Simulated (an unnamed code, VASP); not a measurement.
One calculation of Si4O7, two programs

```xyz
11
Lattice="0.0000 4.1549 -2.6614 0.0000 -4.1549 -2.6614 -4.1549 0.0000 2.6614" Properties=species:S:1:pos:R:3 pbc="T T T"
Si   -2.0774   -2.0774   -1.3307
Si   -2.0774    2.0774   -1.3307
Si   -4.1549    0.0000    2.6614
Si   -4.1549    0.0000    0.0000
O    -1.2696    2.8853   -2.6614
O    -3.3470   -0.8079   -1.3307
O    -3.3470   -0.8079    1.3307
O    -2.8853   -2.8853    0.0000
O    -1.9258    1.5219    0.0000
O    -0.8079    0.8079   -3.9922
O    -0.8079    0.8079   -1.3307
```

Change from the starting cell: O vacancy; atom 9 moved 0.375 of the way to it and -0.500 Å across, host rigid.

Alike in both runs: task single point; functional LDA; k mesh 6 × 6 × 6; occupations gaussian, width 0.05 eV; no spin polarisation.

```csv
,VASP,unnamed code
version,VASP 6.6.1,unnamed code
potentials or method,"VASP PAW LDA potentials, release 64 (Si, O), cutoff 520 eV","scalar-relativistic, plane waves, PAW"
valence electrons in the cell,58,58
```

|  | VASP | unnamed code | unnamed code less VASP |
| --- | --- | --- | --- |
| gap on the k mesh at the Fermi level (eV) | none | none | - |
| rms of the force components (eV/Å) | 3.367 | 3.375 | +0.0083 |

LDA's correlation is that of Perdew and Zunger in VASP and of Perdew and Wang (1992) in the unnamed code. Atom by atom the forces differ by 0.023 eV/Å (rms over components). A gap of «none» marks a metal or a gap that the smearing closes.

How long it took:

- unnamed code: 10 s of wall time on 4 threads of an Arm Neoverse V1, started by `dft run input.yaml --threads 4 --pin off --max-ram 8192MiB --backend cpu --events-out ev --progress --plain --runs-dir out`.

Each run was timed once on a shared host, so it is rough. A time includes anything else that the run computed. The unnamed code was a development build. These times show the scale of the cost.
